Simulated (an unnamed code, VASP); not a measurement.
## PC4: VASP beside the unnamed code

File INCAR:

```
SYSTEM = PC4
PREC = Accurate
ENCUT = 600
EDIFF = 1E-7
ISMEAR = 0
SIGMA = 0.1
LREAL = .FALSE.
LASPH = .TRUE.
NELM = 100
ALGO = Normal
ISIF = 3
LWAVE = .FALSE.
LCHARG = .FALSE.
GGA = PE
IBRION = 2
NSW = 90
EDIFFG = -0.04
```

Contents of KPOINTS:

```
Automatic mesh
0
G
  6 6 2
  0 0 0
```

Contents of POSCAR:

```
PC4
1.0
    2.1944152700     -1.5512918500      0.0000000000
    2.1944152700      1.5512918500      0.0000000000
   -0.8753270500      0.0000000000      9.8421142700
P C
1 4
Direct
    0.0000000000      0.0000000000      0.0000000000
    0.6130560000      0.6130560000      0.8219469800
    0.1987099900      0.1987099900      0.6059489800
    0.8012900100      0.8012900100      0.3940510200
    0.3869440000      0.3869440000      0.1780530200
```

Input for the unnamed code:

```yaml
crystal:
  lattice:
    - [2.19441527, -1.55129185, 0.0]
    - [2.19441527, 1.55129185, 0.0]
    - [-0.87532705, 0.0, 9.84211427]
  atoms:
    - { symbol: P, position: [0.0, 0.0, 0.0] }
    - { symbol: C, position: [0.613056, 0.613056, 0.82194698] }
    - { symbol: C, position: [0.19870999, 0.19870999, 0.60594898] }
    - { symbol: C, position: [0.80129001, 0.80129001, 0.39405102] }
    - { symbol: C, position: [0.386944, 0.386944, 0.17805302] }
basis:
  ecutwfc: 420
kpoints:
  mp_grid: { grid: [6, 6, 2] }
hamiltonian:
  xc: pbe
scf:
  occupations: { method: gaussian, width: 0.1 }
  lower_state_search: "off"
output:
  forces: true
  stress: true
  eigenvalues: true
relax:
  adjacent_minimum: "off"
  f_tol: 0.04
  max_steps: 70
  cell: { stress_tol: 0.4 }
```

Change from the starting cell: species swapped into the AlAu4 type (C2/m, No. 12).

Alike in both runs: task relaxation of cell and atoms; functional PBE; k mesh 6 × 6 × 2; occupations gaussian, width 0.1 eV; no spin polarisation.

|  | VASP | unnamed code |
| --- | --- | --- |
| version | VASP 6.6.1 | unnamed code |
| potentials or method | VASP PAW PBE potentials, release 64 (P, C), cutoff 600 eV | scalar-relativistic, plane waves, PAW |
| valence electrons in the cell | 21 | 21 |

The unnamed code gave:

| Item | Value |
| --- | --- |
| gap on the k mesh at the Fermi level, each at its own relaxed structure (eV) | none |
| relaxed volume (Å³/atom) | 7.12 |
| relaxed cell length with the largest relative difference (Å) | 5.837 |

Problem. Which values does VASP return?

Solution. gap on the k mesh at the Fermi level, each at its own relaxed structure (eV): none; relaxed volume (Å³/atom): 9.29; relaxed cell length with the largest relative difference (Å): 8.456.

A gap of «none» marks a metal or a gap that the smearing closes. One of these differences is far larger than is usual between the two programs; its cause wasn't traced.

The k mesh is coarse, so the values compare programs but aren't converged. Noted on VASP's run: the volume moved by over 15 %.

Cost of the runs:

|  | VASP | unnamed code |
| --- | --- | --- |
| wall time | not given | 115 s |
| run on | 1 core | 1 thread |
| processor | Intel Xeon Platinum 8488C (Sapphire Rapids) | Intel Xeon at 2.5 GHz (Skylake/Cascade Lake) |
| launch command | `mpirun -np 1 vasp_std > vasp.out` | `dft run input.yaml --threads 1 --pin off --max-ram 2560MiB --backend cpu --events-out ev --progress --plain --runs-dir out` |

Each run was timed once on a shared host, so it is rough. The unnamed code's time covers its whole relaxation, of 28 steps. The unnamed code was a development build. These times show the scale of the cost.
